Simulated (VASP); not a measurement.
# Ga2AsP (P-4m2) in VASP: further runs, part 2 of 3

VASP 6.6.1. Earlier steps stand in the parts before.

## Step 4: Single point, r2SCAN (22.10 Å³/atom)

This run uses another cell than the first one, of 22.10 Å³/atom.

POSCAR reads:

```
Ga2AsP
1.0
    3.9702545714      0.0000000000      0.0000000000
    0.0000000000      3.9702545714      0.0000000000
    0.0000000000      0.0000000000      5.6081670188
P Ga As
1 2 1
Direct
    0.0000000000      0.0000000000      0.0000000000
    0.0000000000      0.5000000000      0.7585251818
    0.5000000000      0.0000000000      0.2414748182
    0.5000000000      0.5000000000      0.5000000000
```

INCAR.step1 reads:

```
SYSTEM = Ga2AsP
ALGO = Normal ; EDIFF = 1E-4
ENCUT = 520 ; GGA = PE
ISMEAR = 0 ; LASPH = .TRUE.
LCHARG = .FALSE. ; LREAL = .FALSE.
LWAVE = .TRUE. ; NBANDS = 26
NELM = 100 ; PREC = Accurate
SIGMA = 0.01
```

INCAR.step2 reads:

```
SYSTEM = Ga2AsP
ALGO = Normal ; EDIFF = 1E-6
ENCUT = 520 ; ISIF = 2
ISMEAR = 0 ; ISTART = 1
LASPH = .TRUE. ; LCHARG = .TRUE.
LELF = .TRUE. ; LMIXTAU = .TRUE.
LREAL = .FALSE. ; LVHAR = .TRUE.
LWAVE = .FALSE. ; METAGGA = R2SCAN
NBANDS = 26 ; NELM = 100
PREC = Accurate ; SIGMA = 0.01
```

KPOINTS reads:

```
k-points
0
G
  6 6 4
  0 0 0
```

Potentials or basis: VASP PAW PBE potentials, release 64 (P, Ga_d, As).

Launch:

```
cat potpaw_PBE.64/P/POTCAR potpaw_PBE.64/Ga_d/POTCAR potpaw_PBE.64/As/POTCAR > POTCAR
cp INCAR.step1 INCAR
mpirun -np 1 vasp_std > vasp.out
cp INCAR.step2 INCAR
mpirun -np 1 vasp_std > vasp.out
```

OUTCAR:

```text
SYSTEM = Ga2AsP
   EDIFF = 1E-6
   ENCUT = 520
   ISIF = 2
   ISMEAR = 0
   ISTART = 1
   LASPH = .TRUE.
   LREAL = .FALSE.
   METAGGA = R2SCAN
   NELM = 100
   PREC = Accurate

 ion  position               nearest neighbor table
   1  0.000  0.000  0.000-   2 2.40   3 2.40   2 2.40   3 2.40
   2  0.000  0.500  0.759-   1 2.40   1 2.40   4 2.46   4 2.46
   3  0.500  0.000  0.241-   1 2.40   1 2.40   4 2.46   4 2.46
   4  0.500  0.500  0.500-   2 2.46   3 2.46   3 2.46   2 2.46

  LATTYP: Found a simple tetragonal cell.
 ALAT       =     3.9702545714
 C/A-ratio  =     1.4125459509

  Lattice vectors:

 A1 = (   3.9702545714,   0.0000000000,   0.0000000000)
 A2 = (   0.0000000000,   3.9702545714,   0.0000000000)
 A3 = (   0.0000000000,   0.0000000000,   5.6081670188)

Analysis of symmetry for initial positions (statically):
=====================================================================
 Subroutine PRICEL returns:
 Original cell was already a primitive cell.
[... 171 lines left out ...]
  free energy    TOTEN  =       -48.45807033 eV

  energy without entropy =      -48.45807033  energy(sigma->0) =      -48.45807033

 E-fermi :   3.8316     XC(G=0): -10.2444

 val. band max:        3.7684957819   @ k =   0.0000   0.0000   0.0000
 cond. band min:       5.0989825887   @ k =   0.0000   0.0000   0.0000
 fundamental gap:      1.3304868068
 Fermi energy:         3.8315681415

 k-point     1 :       0.0000    0.0000    0.0000
  band No.  band energies     occupation
      1     -11.4404      2.00000
      2     -11.3288      2.00000
      3     -11.3288      2.00000
      4     -11.3280      2.00000
      5     -11.2737      2.00000
      6     -11.2737      2.00000
[... 685 lines left out ...]
     25      12.0248      0.00000
     26      12.4389      0.00000

 [... further k-points ...]

------------------------ aborting loop because EDIFF is reached ----------------------------------------

  FORCE on cell =-STRESS in cart. coord.  units (eV):
  Direction    XX          YY          ZZ          XY          YZ          ZX
  --------------------------------------------------------------------------------------
  -------------------------------------------------------------------------------------
  Total       -1.2342233     -1.2342233     -1.1972663      0.0000000      0.0000000      0.0000000
  in kB      -22.3690063    -22.3690063    -21.6991988      0.0000000      0.0000000      0.0000000
  external PRESSURE =     -22.1457371 kB  Pullay stress =       0.0000000 kB

 VOLUME and BASIS-vectors are now :
 -----------------------------------------------------------------------------
  energy-cutoff  :      520.00
  volume of cell :       88.40
      direct lattice vectors                 reciprocal lattice vectors
     3.970254571  0.000000000  0.000000000     0.251873018  0.000000000  0.000000000
     0.000000000  3.970254571  0.000000000     0.000000000  0.251873018  0.000000000
     0.000000000  0.000000000  5.608167019     0.000000000  0.000000000  0.178311380

 POSITION                                       TOTAL-FORCE (eV/Angst)
 -----------------------------------------------------------------------------------
      0.00000      0.00000      0.00000        -0.000000      0.000000      0.000000
      0.00000      1.98513      4.25394         0.000000      0.000000      0.011566
      1.98513      0.00000      1.35423        -0.000000     -0.000000     -0.011566
      1.98513      1.98513      2.80408        -0.000000     -0.000000      0.000000
 -----------------------------------------------------------------------------------
    total drift:                                0.000000      0.000000      0.000000

  FREE ENERGIE OF THE ION-ELECTRON SYSTEM (eV)
  ---------------------------------------------------
  free  energy   TOTEN  =       -48.4580703309 eV

  energy  without entropy=      -48.4580703309  energy(sigma->0) =      -48.45807033
```

Wall time 3.6 min (1 thread of Intel Xeon 6975P-C (Granite Rapids), shared host); peak memory 0.24 GiB.

What came out:

| Property | Result |
| --- | --- |
| Free energy | -48.4581 eV |
| Pressure | -2.2 GPa |
| Largest force | 0.012 eV/Å |
| Band gap on the k mesh | 1.33 eV |

Forces in eV/Å, atoms in the order of the input:
```
P    0.000  0.000  0.000
Ga   0.000  0.000  0.012
Ga   0.000  0.000 -0.012
As   0.000  0.000  0.000
```

Levels at points of the mesh, in eV from the valence-band top:
| k point | band 16 | band 17 | band 18 | band 19 | band 20 | band 21 |
| --- | --- | --- | --- | --- | --- | --- |
| (0.00, 0.00, 0.00) | -0.03 | 0.00 | 0.00 | 1.33 | 1.88 | 1.96 |
| (0.50, 0.00, 0.00) | -3.33 | -1.52 | -0.96 | 2.96 | 3.45 | 5.92 |
| (0.50, 0.50, 0.00) | -2.69 | -2.69 | -2.58 | 1.62 | 2.02 | 2.02 |
| (0.00, 0.00, 0.50) | -1.97 | -1.44 | -1.44 | 2.13 | 2.52 | 3.72 |
| (0.50, 0.00, 0.50) | -1.17 | -1.13 | -0.86 | 1.54 | 1.57 | 4.79 |
| (0.50, 0.50, 0.50) | -3.54 | -3.38 | -3.34 | 4.97 | 4.98 | 4.98 |

Caveat: the PAW data sets were made with another functional, which shifts forces and pressure a little. A k mesh can miss the band edges.

## Step 5: Single point, r2SCAN (22.74 Å³/atom)

This run uses another cell than the first one, of 22.74 Å³/atom.

POSCAR reads:

```
Ga2AsP
1.0
    4.0084324382      0.0000000000      0.0000000000
    0.0000000000      4.0084324382      0.0000000000
    0.0000000000      0.0000000000      5.6620950099
P Ga As
1 2 1
Direct
    0.0000000000      0.0000000000      0.0000000000
    0.0000000000      0.5000000000      0.7585251818
    0.5000000000      0.0000000000      0.2414748182
    0.5000000000      0.5000000000      0.5000000000
```

INCAR.step1 reads:

```
ALGO = Normal
EDIFF = 1E-4
ENCUT = 520
GGA = PE
ISMEAR = 0
LASPH = True
LCHARG = False
LREAL = False
LWAVE = True
NBANDS = 26
NELM = 60
PREC = Accurate
SIGMA = 0.01
```

INCAR.step2 reads:

```
ALGO = Normal
EDIFF = 1E-6
ENCUT = 520
ISIF = 2
ISMEAR = 0
ISTART = 1
LASPH = True
LCHARG = False
LMIXTAU = True
LREAL = False
LWAVE = False
METAGGA = R2SCAN
NBANDS = 26
NELM = 60
PREC = Accurate
SIGMA = 0.01
```

KPOINTS reads:

```
k-points
0
Gamma
  6 6 4
```

Potentials or basis: VASP PAW PBE potentials, release 64 (P, Ga_d, As).

Launch:

```
cat potpaw_PBE.64/P/POTCAR potpaw_PBE.64/Ga_d/POTCAR potpaw_PBE.64/As/POTCAR > POTCAR
cp INCAR.step1 INCAR
mpirun -np 1 vasp_std > vasp.out
cp INCAR.step2 INCAR
mpirun -np 1 vasp_std > vasp.out
```

OUTCAR:

```text
EDIFF = 1E-6
   ENCUT = 520
   ISIF = 2
   ISMEAR = 0
   ISTART = 1
   LASPH = True
   LREAL = False
   METAGGA = R2SCAN
   NELM = 60
   PREC = Accurate

 ion  position               nearest neighbor table
   1  0.000  0.000  0.000-   2 2.43   3 2.43   2 2.43   3 2.43
   2  0.000  0.500  0.759-   1 2.43   1 2.43   4 2.48   4 2.48
   3  0.500  0.000  0.241-   1 2.43   1 2.43   4 2.48   4 2.48
   4  0.500  0.500  0.500-   2 2.48   3 2.48   3 2.48   2 2.48

  LATTYP: Found a simple tetragonal cell.
 ALAT       =     4.0084324382
 C/A-ratio  =     1.4125459509

  Lattice vectors:

 A1 = (   4.0084324382,   0.0000000000,   0.0000000000)
 A2 = (   0.0000000000,   4.0084324382,   0.0000000000)
 A3 = (   0.0000000000,   0.0000000000,   5.6620950099)

Analysis of symmetry for initial positions (statically):
=====================================================================
 Subroutine PRICEL returns:
 Original cell was already a primitive cell.

 Routine SETGRP: Setting up the symmetry group for a
 simple tetragonal supercell.

 Subroutine GETGRP returns: Found  8 space group operations
 (whereof  8 operations were pure point group operations)
 out of a pool of 16 trial point group operations.

The static configuration has the point symmetry D_2d.

Analysis of symmetry for dynamics (positions and initial velocities):
=====================================================================
 Subroutine PRICEL returns:
 Original cell was already a primitive cell.

 Routine SETGRP: Setting up the symmetry group for a
 simple tetragonal supercell.

 Subroutine GETGRP returns: Found  8 space group operations
 (whereof  8 operations were pure point group operations)
 out of a pool of 16 trial point group operations.
[... 119 lines left out ...]
   EFERMI =   0.00;   METHOD = LEGACY
   ISMEAR =     0;   SIGMA  =   0.01  broadening in eV -4-tet -1-fermi 0-gaus
   EFERMI_NEDOS =   21; number of points for ismear=-14 and -15
   IALGO  =     38    algorithm
   IMIX   =      4    mixing-type and parameters
     AMIX     =   0.40;   BMIX     =  1.00
     AMIX_MAG =   1.60;   BMIX_MAG =  1.00
  volume/ion in A,a.u.               =      22.74       153.48
  Fermi-wavevector in a.u.,A,eV,Ry     =   1.201896  2.271254 19.654351  1.444554
  Thomas-Fermi vector in A             =   2.337692
   LORBIT       =      0    0 simple, 1 ext, 2 COOP (PROOUT), +10 PAW based schemes
   METAGGA = R2SCAN    functional components
   LHFCALC =     F    Hartree Fock is set to
   AEXX    =    0.0000 exact exchange contribution
   IVDW    =     0    specifies the selected vdW correction
   LEPSILON=     F    determine dielectric tensor
   LRPA    =     F    only Hartree local field effects (RPA)
 non-spin polarized calculation
 Gauss-broadening in eV      SIGMA  =   0.01
  energy-cutoff  :      520.00
  volume of cell :       90.98
 maximum number of plane-waves:      2486
 NGX is ok and might be reduce to    30
   NGX = 15   NGY = 15   NGZ = 21

 number of electron      36.0000005 magnetization

 Free energy of the ion-electron system (eV)
  ---------------------------------------------------
  ext. energy  EPLUGINS =         0.00000000
  ---------------------------------------------------
  free energy    TOTEN  =       -48.40671083 eV

  energy without entropy =      -48.40671083  energy(sigma->0) =      -48.40671083

 E-fermi :   3.6164     XC(G=0): -10.1078

 val. band max:        3.5000247233   @ k =   0.0000   0.0000   0.0000
 cond. band min:       4.6027923510   @ k =   0.0000   0.0000   0.0000
 fundamental gap:      1.1027676277
 Fermi energy:         3.6164283341

 k-point     1 :       0.0000    0.0000    0.0000
  band No.  band energies     occupation
      1     -11.6592      2.00000
      2     -11.5586      2.00000
      3     -11.5586      2.00000
      4     -11.5579      2.00000
      5     -11.5086      2.00000
      6     -11.5086      2.00000
[... 685 lines left out ...]
     25      11.6895      0.00000
     26      12.1132      0.00000

 [... further k-points ...]

------------------------ aborting loop because EDIFF is reached ----------------------------------------

  FORCE on cell =-STRESS in cart. coord.  units (eV):
  Direction    XX          YY          ZZ          XY          YZ          ZX
  --------------------------------------------------------------------------------------
  -------------------------------------------------------------------------------------
  Total       -2.3378277     -2.3378277     -2.2972211      0.0000000      0.0000000      0.0000000
  in kB      -41.1715095    -41.1715095    -40.4563869      0.0000000      0.0000000      0.0000000
  external PRESSURE =     -40.9331353 kB  Pullay stress =       0.0000000 kB

 VOLUME and BASIS-vectors are now :
 -----------------------------------------------------------------------------
  energy-cutoff  :      520.00
  volume of cell :       90.98
      direct lattice vectors                 reciprocal lattice vectors
     4.008432438  0.000000000  0.000000000     0.249474081  0.000000000  0.000000000
     0.000000000  4.008432438  0.000000000     0.000000000  0.249474081  0.000000000
     0.000000000  0.000000000  5.662095010     0.000000000  0.000000000  0.176613073

 POSITION                                       TOTAL-FORCE (eV/Angst)
 -----------------------------------------------------------------------------------
      0.00000      0.00000      0.00000         0.000000      0.000000      0.000000
      0.00000      2.00422      4.29484         0.000000      0.000000     -0.015813
      2.00422      0.00000      1.36725         0.000000      0.000000      0.015813
      2.00422      2.00422      2.83105         0.000000     -0.000000      0.000000
 -----------------------------------------------------------------------------------
    total drift:                                0.000000      0.000000      0.000000

  FREE ENERGIE OF THE ION-ELECTRON SYSTEM (eV)
  ---------------------------------------------------
  free  energy   TOTEN  =       -48.4067108272 eV

  energy  without entropy=      -48.4067108272  energy(sigma->0) =      -48.40671083
```

OUTCAR.step1:

```text
EDIFF = 1E-4
   ENCUT = 520
   GGA = PE
   ISMEAR = 0
[... 926 lines left out ...]
      0.00000      0.00000      0.00000        -0.000000      0.000000      0.000000
      0.00000      2.00422      4.29484         0.000000      0.000000      0.044026
      2.00422      0.00000      1.36725        -0.000000      0.000000     -0.044026
      2.00422      2.00422      2.83105        -0.000000     -0.000000      0.000000
 -----------------------------------------------------------------------------------
    total drift:                                0.000000      0.000000      0.000000

  FREE ENERGIE OF THE ION-ELECTRON SYSTEM (eV)
  ---------------------------------------------------
  free  energy   TOTEN  =       -17.3426346804 eV

  energy  without entropy=      -17.3426346804  energy(sigma->0) =      -17.34263468
```

OSZICAR.step1:

```text
N       E                     dE             d eps       ncg     rms          rms(c)
DAV:   1     0.235438306359E+03    0.23544E+03   -0.16875E+04  1562   0.194E+03
DAV:   2     0.107336346397E+02   -0.22470E+03   -0.21725E+03  1680   0.432E+02
DAV:   3    -0.168309743034E+02   -0.27565E+02   -0.27234E+02  1992   0.121E+02
DAV:   4    -0.177212436550E+02   -0.89027E+00   -0.88737E+00  1798   0.220E+01
DAV:   5    -0.177443811039E+02   -0.23137E-01   -0.23121E-01  2038   0.339E+00    0.479E+00
DAV:   6    -0.173739506671E+02    0.37043E+00   -0.65055E-01  2272   0.106E+01    0.281E+00
DAV:   7    -0.173406555030E+02    0.33295E-01   -0.27673E-01  1784   0.260E+00    0.123E+00
DAV:   8    -0.173425332030E+02   -0.18777E-02   -0.45716E-02  1914   0.256E+00    0.148E-01
DAV:   9    -0.173422145968E+02    0.31861E-03   -0.68537E-03  1964   0.128E+00    0.703E-02
DAV:  10    -0.173424743932E+02   -0.25980E-03   -0.88590E-04  1844   0.217E-01    0.341E-02
DAV:  11    -0.173426233753E+02   -0.14898E-03   -0.15682E-04  1414   0.658E-02    0.176E-02
DAV:  12    -0.173426346804E+02   -0.11305E-04   -0.16483E-05   928   0.262E-02
   1 F= -.17342635E+02 E0= -.17342635E+02  d E =-.639441E-16
```

Run time: 3.5 min. Hardware: 1 thread of Intel Xeon 6975P-C (Granite Rapids), shared host; peak memory 0.23 GiB.

What came out:

| Item | Value |
| --- | --- |
| Free energy | -48.4067 eV |
| Pressure | -4.1 GPa |
| Largest force | 0.016 eV/Å |
| Band gap on the k mesh | 1.10 eV |

Forces on the atoms (eV/Å):
```
P    0.000  0.000  0.000
Ga   0.000  0.000 -0.016
Ga   0.000  0.000  0.016
As   0.000  0.000  0.000
```

Levels at points of the mesh, in eV from the valence-band top:
| k point | band 14 | band 15 | band 16 | band 17 | band 18 | band 19 | band 20 | band 21 | band 22 | band 23 |
| --- | --- | --- | --- | --- | --- | --- | --- | --- | --- | --- |
| (0.00, 0.00, 0.00) | -2.64 | -2.64 | -0.03 | 0.00 | 0.00 | 1.10 | 1.93 | 1.97 | 4.09 | 4.09 |
| (0.50, 0.00, 0.00) | -5.39 | -3.25 | -3.21 | -1.47 | -0.92 | 2.90 | 3.36 | 5.84 | 5.84 | 5.99 |
| (0.50, 0.50, 0.00) | -6.72 | -2.71 | -2.59 | -2.59 | -2.48 | 1.67 | 2.03 | 2.03 | 2.17 | 10.19 |
| (0.00, 0.00, 0.50) | -3.83 | -1.89 | -1.89 | -1.38 | -1.38 | 2.14 | 2.54 | 3.63 | 3.80 | 6.82 |
| (0.50, 0.00, 0.50) | -6.41 | -1.41 | -1.13 | -1.09 | -0.83 | 1.45 | 1.48 | 4.79 | 4.89 | 5.06 |
| (0.50, 0.50, 0.50) | -6.54 | -3.41 | -3.41 | -3.25 | -3.21 | 4.84 | 4.84 | 4.95 | 5.06 | 6.00 |

Caveat: the cell stands under tension; the PAW data sets were made with another functional, which shifts forces and pressure a little. A k mesh can miss the band edges.

(Continued in part 3 of 3.)
